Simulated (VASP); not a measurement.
# Br (Im-3m) in VASP: relaxation of cell and atoms with PBE

Aim: the relaxation of cell and atoms of Br with PBE.

Everything below comes from runs of VASP 6.6.1. Logs are shortened: lines on timing, memory, paths and dates and some standing lists are left out, and cuts for length are marked.

## (1) The cell of the first run

Symmetry: Im-3m, No. 229, cubic system. The conventional cell has a = 3.761 Å, b = 3.761 Å, c = 3.761 Å, α = 90.00°, β = 90.00°, γ = 90.00°. Within 4.3 Å of Br (site symmetry m-3m) lie 14 Br at 3.26 to 3.76 Å.

## (2) Relaxation of cell and atoms, PBE

INCAR

```
SYSTEM = Br
PREC = Accurate
ENCUT = 600
EDIFF = 1E-7
ISMEAR = 1
SIGMA = 0.02
LREAL = .FALSE.
LASPH = .TRUE.
NELM = 100
ALGO = Normal
ISIF = 3
LWAVE = .FALSE.
LCHARG = .FALSE.
GGA = PE
IBRION = 2
NSW = 80
EDIFFG = -0.03
```

KPOINTS

```
Automatic mesh
0
G
  16 16 16
  0 0 0
```

POSCAR

```
Br
1.0
   -1.8805893500      1.8805893500      1.8805893500
    1.8805893500     -1.8805893500      1.8805893500
    1.8805893500      1.8805893500     -1.8805893500
Br
1
Direct
    0.0000000000      0.0000000000      0.0000000000
```

Potentials or basis: VASP PAW PBE potentials, release 64 (Br).

Launch:

```bash
cat potpaw_PBE.64/Br/POTCAR > POTCAR
mpirun -np 1 vasp_std > vasp.out
```

OUTCAR:

```text
SYSTEM = Br
   PREC = Accurate
   ENCUT = 600
   EDIFF = 1E-7
   ISMEAR = 1
   LREAL = .FALSE.
   LASPH = .TRUE.
   NELM = 100
   ISIF = 3
   GGA = PE
   IBRION = 2
   NSW = 80
   EDIFFG = -0.03

 ion  position               nearest neighbor table
   1  0.000  0.000  0.000-

  LATTYP: Found a body centered cubic cell.
 ALAT       =     3.7611787000

  Lattice vectors:

 A1 = (  -1.8805893500,   1.8805893500,   1.8805893500)
 A2 = (   1.8805893500,  -1.8805893500,   1.8805893500)
 A3 = (   1.8805893500,   1.8805893500,  -1.8805893500)

Analysis of symmetry for initial positions (statically):
=====================================================================
 Subroutine PRICEL returns:
 Original cell was already a primitive cell.

 Routine SETGRP: Setting up the symmetry group for a
 body centered cubic supercell.

 Subroutine GETGRP returns: Found 48 space group operations
 (whereof 48 operations were pure point group operations)
 out of a pool of 48 trial point group operations.

The static configuration has the point symmetry O_h .

Analysis of symmetry for dynamics (positions and initial velocities):
=====================================================================
 Subroutine PRICEL returns:
 Original cell was already a primitive cell.

 Routine SETGRP: Setting up the symmetry group for a
 body centered cubic supercell.

 Subroutine GETGRP returns: Found 48 space group operations
 (whereof 48 operations were pure point group operations)
 out of a pool of 48 trial point group operations.

The dynamic configuration has the point symmetry O_h .

 Subroutine INISYM returns: Found 48 space group operations
 (whereof 48 operations are pure point group operations),
 and found     1 'primitive' translations

----------------------------------------------------------------------------------------

                                     Primitive cell

  volume of cell :      26.6037

  direct lattice vectors                    reciprocal lattice vectors
    -1.880589350  1.880589350  1.880589350     0.000000000  0.265874100  0.265874100
     1.880589350 -1.880589350  1.880589350     0.265874100  0.000000000  0.265874100
     1.880589350  1.880589350 -1.880589350     0.265874100  0.265874100  0.000000000

  length of vectors
     3.257276302  3.257276302  3.257276302     0.376002757  0.376002757  0.376002757

  position of ions in fractional coordinates (direct lattice)
     0.000000000  0.000000000  0.000000000

  ion indices of the primitive-cell ions
   primitive index   ion index
                 1           1

----------------------------------------------------------------------------------------

 KPOINTS: Automatic mesh

Automatic generation of k-mesh.
 Grid dimensions read from file:
 generate k-points for:   16   16   16

 Generating k-lattice:

  Cartesian coordinates                     Fractional coordinates (reciprocal lattice)
     0.000000000  0.016617131  0.016617131     0.062500000  0.000000000  0.000000000
     0.016617131  0.000000000  0.016617131     0.000000000  0.062500000  0.000000000
     0.016617131  0.016617131  0.000000000     0.000000000  0.000000000  0.062500000

  Length of vectors
     0.023500172  0.023500172  0.023500172

  Shift w.r.t. Gamma in fractional coordinates (k-lattice)
     0.000000000  0.000000000  0.000000000

 Subroutine IBZKPT returns following result:
 ===========================================

 Found    145 irreducible k-points:

 Following reciprocal coordinates:
            Coordinates               Weight
  0.000000  0.000000  0.000000      1.000000
  0.062500  0.000000  0.000000     12.000000
  0.125000  0.000000  0.000000     12.000000
  0.187500  0.000000  0.000000     12.000000
  0.250000  0.000000  0.000000     12.000000
  0.312500  0.000000  0.000000     12.000000
[... 16 lines left out ...]
  0.187500  0.187500  0.000000     24.000000
  0.250000  0.187500  0.000000     48.000000
 [... further k-points ...]
   k-points           NKPTS =    145   k-points in BZ     NKDIM =    145   number of bands    NBANDS=      7
   number of dos      NEDOS =    301   number of ions     NIONS =      1
   total plane-waves  NPLWV =  21952
   dimension x,y,z NGX =    28 NGY =   28 NGZ =   28
   dimension x,y,z NGXF=    56 NGYF=   56 NGZF=   56
   ions per type =               1
   NGX,Y,Z   is equivalent  to a cutoff of  14.29, 14.29, 14.29 a.u.
   NGXF,Y,Z  is equivalent  to a cutoff of  28.58, 28.58, 28.58 a.u.
 SYSTEM =  Br
   PREC   = accura    normal or accurate (medium, high low for compatibility)
   ISTART =      0    job   : 0-new  1-cont  2-samecut
   ICHARG =      2    charge: 1-file 2-atom 10-const
   ISPIN  =      1    spin polarized calculation?
   LNONCOLLINEAR =      F non collinear calculations
   LSORBIT =      F    spin-orbit coupling
   LASPH  =      T    aspherical Exc in radial PAW
   ENCUT  =  600.0 eV  44.10 Ry    6.64 a.u.   6.51  6.51  6.51*2*pi/ulx,y,z
   NELM   =    100;   NELMIN=  2; NELMDL= -5     # of ELM steps
   EDIFF  = 0.1E-06   stopping-criterion for ELM
   LREAL  =      F    real-space projection
   EDIFFG = -.3E-01   stopping-criterion for IOM
   NSW    =     80    number of steps for IOM
   IBRION =      2    ionic relax: 0-MD 1-quasi-New 2-CG
   NFREE  =      1    steps in history (QN), initial steepest desc. (CG)
   ISIF   =      3    stress and relaxation
   ISYM   =      2    0-nonsym 1-usesym 2-fastsym
   POTIM  = 0.5000    time-step for ionic-motion
   TEBEG  =    0.0;   TEEND  =   0.0 temperature during run
   PSTRESS=    0.0 pullay stress
   NELECT =       7.0000    total number of electrons
   NUPDOWN=      -1.0000    fix difference up-down
   EMIN   =  10.00;   EMAX   =-10.00  energy-range for DOS
   EFERMI =   0.00;   METHOD = LEGACY
   ISMEAR =     1;   SIGMA  =   0.02  broadening in eV -4-tet -1-fermi 0-gaus
   EFERMI_NEDOS =   21; number of points for ismear=-14 and -15
   IALGO  =     38    algorithm
   IMIX   =      4    mixing-type and parameters
     AMIX     =   0.40;   BMIX     =  1.00
     AMIX_MAG =   1.60;   BMIX_MAG =  1.00
  volume/ion in A,a.u.               =      26.60       179.53
  Fermi-wavevector in a.u.,A,eV,Ry     =   1.049044  1.982405 14.973109  1.100492
  Thomas-Fermi vector in A             =   2.183990
   LORBIT       =      0    0 simple, 1 ext, 2 COOP (PROOUT), +10 PAW based schemes
   GGA     = PE    functional components
   LHFCALC =     F    Hartree Fock is set to
   AEXX    =    0.0000 exact exchange contribution
   IVDW    =     0    specifies the selected vdW correction
   LEPSILON=     F    determine dielectric tensor
   LRPA    =     F    only Hartree local field effects (RPA)
 conjugate gradient relaxation of ions
 non-spin polarized calculation
 Methfessel and Paxton  Order N= 1 SIGMA  =   0.02
  energy-cutoff  :      600.00
  volume of cell :       26.60
 maximum number of plane-waves:       935
 NGX is ok and might be reduce to    28

 number of electron       6.9999999 magnetization

 Free energy of the ion-electron system (eV)
  ---------------------------------------------------
  ext. energy  EPLUGINS =         0.00000000
  ---------------------------------------------------
  free energy    TOTEN  =        -1.00970882 eV

  energy without entropy =       -1.00956247  energy(sigma->0) =       -1.00966004

 E-fermi :   1.5832     XC(G=0):  -9.2621

 val. band max:        1.5824201446   @ k =   0.3750   0.1875   0.0000
 cond. band min:       1.5832642299   @ k =  -0.3750  -0.3750   0.0625
 fundamental gap:      0.0008440852
 Fermi energy:         1.5832273989

 k-point     1 :       0.0000    0.0000    0.0000
  band No.  band energies     occupation
      1     -13.7699      2.00000
      2       2.2908      0.00000
      3       2.2908      0.00000
      4       2.2908      0.00000
      5       9.3839      0.00000
      6      14.2437      0.00000
      7      14.2437      0.00000

 k-point     2 :       0.0625    0.0000    0.0000
  band No.  band energies     occupation
      1     -13.7263      2.00000
      2       2.0002      0.00000
      3       2.2189      0.00000
      4       2.2815      0.00000
      5       9.6642      0.00000
      6      14.0210      0.00000
      7      14.1333      0.00000

 k-point     3 :       0.1250    0.0000    0.0000
  band No.  band energies     occupation
      1     -13.5988      2.00000
      2       1.2651      2.00000
      3       2.0229      0.00000
      4       2.2545      0.00000
      5      10.2932      0.00000
      6      13.4978      0.00000
      7      13.7516      0.00000

 k-point     4 :       0.1875    0.0000    0.0000
  band No.  band energies     occupation
      1     -13.3981      2.00000
      2       0.3226      2.00000
      3       1.7507     -0.00000
      4       2.2134      0.00000
      5      10.7101      0.00000
      6      12.8922      0.00000
      7      13.5513      0.00000

 k-point     5 :       0.2500    0.0000    0.0000
  band No.  band energies     occupation
      1     -13.1434      2.00000
      2      -0.6535      2.00000
      3       1.4564      2.00000
      4       2.1636      0.00000
      5      10.4767      0.00000
      6      12.3271      0.00000
      7      14.0992      0.00000
[... 161 lines left out ...]
 k-point    22 :       0.4375    0.1250    0.0000
  band No.  band energies     occupation
      1     -12.2957      2.00000
      2      -2.7315      2.00000
      3       0.2977      2.00000
      4       1.7196     -0.00000
      5       9.8590      0.00000
      6      11.7128      0.00000
      7      16.2626      0.00000

 k-point    23 :       0.1875    0.1875    0.0000
  band No.  band energies     occupation
      1     -12.8021      2.00000
      2      -1.3929      2.00000
      3       0.7542      2.00000
      4       1.7775     -0.00000
      5      11.0761      0.00000
      6      12.1200      0.00000
      7      13.9053      0.00000

 k-point    24 :       0.2500    0.1875    0.0000
  band No.  band energies     occupation
      1     -12.5632      2.00000
      2      -1.8908      2.00000
      3       0.2804      2.00000
      4       1.6813     -0.00000
      5      10.8228      0.00000
      6      12.1154      0.00000
      7      14.4690      0.00000

 [... further k-points ...]
[... 5 lines left out ...]
  --------------------------------------------------------------------------------------
  -------------------------------------------------------------------------------------
  Total        0.0014141      0.0014141      0.0014141      0.0000000      0.0000000      0.0000000
  in kB        0.0851617      0.0851617      0.0851617      0.0000000      0.0000000      0.0000000
  external PRESSURE =       0.0851617 kB  Pullay stress =       0.0000000 kB

 VOLUME and BASIS-vectors are now :
 -----------------------------------------------------------------------------
  energy-cutoff  :      600.00
  volume of cell :       26.60
      direct lattice vectors                 reciprocal lattice vectors
    -1.880589350  1.880589350  1.880589350     0.000000000  0.265874100  0.265874100
     1.880589350 -1.880589350  1.880589350     0.265874100  0.000000000  0.265874100
     1.880589350  1.880589350 -1.880589350     0.265874100  0.265874100  0.000000000

 POSITION                                       TOTAL-FORCE (eV/Angst)
 -----------------------------------------------------------------------------------
      0.00000      0.00000      0.00000        -0.000000      0.000000     -0.000000
 -----------------------------------------------------------------------------------
    total drift:                                0.000000      0.000000      0.000000

  FREE ENERGIE OF THE ION-ELECTRON SYSTEM (eV)
  ---------------------------------------------------
  free  energy   TOTEN  =        -1.0097088244 eV

  energy  without entropy=       -1.0095624741  energy(sigma->0) =       -1.00966004

 reached required accuracy - stopping structural energy minimisation
```

Run time: 12 s. Hardware: 1 thread of AMD EPYC 9R45 (Zen 5), shared host; peak memory 0.14 GiB.

What came out:

```yaml
Free_energy: -1.0097 eV
Pressure_after_relaxing: 0.0 GPa
Band_gap_on_the_k_mesh: zero (an odd number of electrons rules out a gap without spin polarisation)
```

Final structure:
```
CELL_PARAMETERS angstrom
-1.88059 1.88059 1.88059
1.88059 -1.88059 1.88059
1.88059 1.88059 -1.88059
ATOMIC_POSITIONS crystal
Br 0.00000 0.00000 0.00000
```

Caveat: an odd number of electrons without spin polarisation forces a metal; a magnetic or distorted state may lie lower.
